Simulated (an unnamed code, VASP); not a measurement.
## Nb2N: VASP beside the unnamed code

The input INCAR:

```
ALGO     = Normal         # electronic algorithm
DIPOL    = 0.5 0.5 0.500
EDIFF    = 1E-6           # SCF threshold, eV
ENCUT    = 520            # plane-wave cutoff, eV
GGA      = PE             # functional
GGA_COMPAT= False        
IDIPOL   = 3            
ISIF     = 2              # what is computed and relaxed
ISMEAR   = 0              # smearing method
IVDW     = 12             # dispersion correction
LASPH    = True           # aspherical terms in the spheres
LCHARG   = False          # write CHGCAR
LDIPOL   = True         
LREAL    = False          # projectors in reciprocal space
LWAVE    = False          # write WAVECAR
NBANDS   = 22             # bands
NELM     = 120            # most SCF steps
NELMDL   = -8           
PREC     = Accurate       # precision mode
SIGMA    = 0.1            # smearing width, eV
```

File KPOINTS:

```
k-points
0
Gamma
  15 15 1
```

Contents of POSCAR:

```
Nb2N
1.0
    3.0530000000      0.0000000000      0.0000000000
   -1.5265000000      2.6439755578      0.0000000000
    0.0000000000      0.0000000000     30.0000000000
Nb N
2 1
Direct
    0.3333333333      0.6666666667      0.5357833333
    0.6666666667      0.3333333333      0.4642166667
    0.0000000000      0.0000000000      0.5000000000
```

Input for the unnamed code:

```yaml
crystal:
  lattice:
    - [3.053, 0.0, 0.0]
    - [-1.5265, 2.6439755578, 0.0]
    - [0.0, 0.0, 30.0]
  atoms:
    - { symbol: Nb, position: [0.3333333333, 0.6666666667, 0.5357833333] }
    - { symbol: Nb, position: [0.6666666667, 0.3333333333, 0.4642166667] }
    - { symbol: "N", position: [0.0, 0.0, 0.5] }
  periodic: [true, true, false]
basis:
  ecutwfc: 420
kpoints:
  mp_grid: { grid: [15, 15, 1] }
hamiltonian:
  xc: pbe
  pseudopotentials: { kind: paw, paw: { folder: soft_1 } }
  dispersion: d3bj
scf:
  occupations: { method: gaussian, width: 0.1 }
output:
  forces: true
  stress: true
  eigenvalues: true
```

Alike in both runs: task single point; functional PBE; dispersion D3(BJ); k mesh 15 × 15 × 1; occupations gaussian, width 0.1 eV; no spin polarisation.

|  | VASP | unnamed code |
| --- | --- | --- |
| version | VASP 6.6.1 | unnamed code |
| potentials or method | VASP PAW PBE potentials, release 64 (Nb_sv, N), cutoff 520 eV | scalar-relativistic, plane waves, PAW |
| valence electrons in the cell | 31 | 31 |

|  | VASP | unnamed code | unnamed code less VASP |
| --- | --- | --- | --- |
| gap on the k mesh at the Fermi level (eV) | none | none | - |
| rms of the force components (eV/Å) | 1.127 | 1.136 | +0.0094 |

Atom by atom the forces differ by 0.009 eV/Å (rms over components). A gap of «none» marks a metal or a gap that the smearing closes.

Cost of the runs:

- unnamed code: 7.4 s of wall time on 1 thread of an Arm Neoverse V2, started by `dft run input.yaml --threads 1 --pin off --max-ram 3072MiB --backend cpu --events-out ev --progress --plain --runs-dir out`.

Each time is that of a single run on a shared host, so it is rough. A time includes anything else that the run computed. The unnamed code was a development build. These times show the scale of the cost.
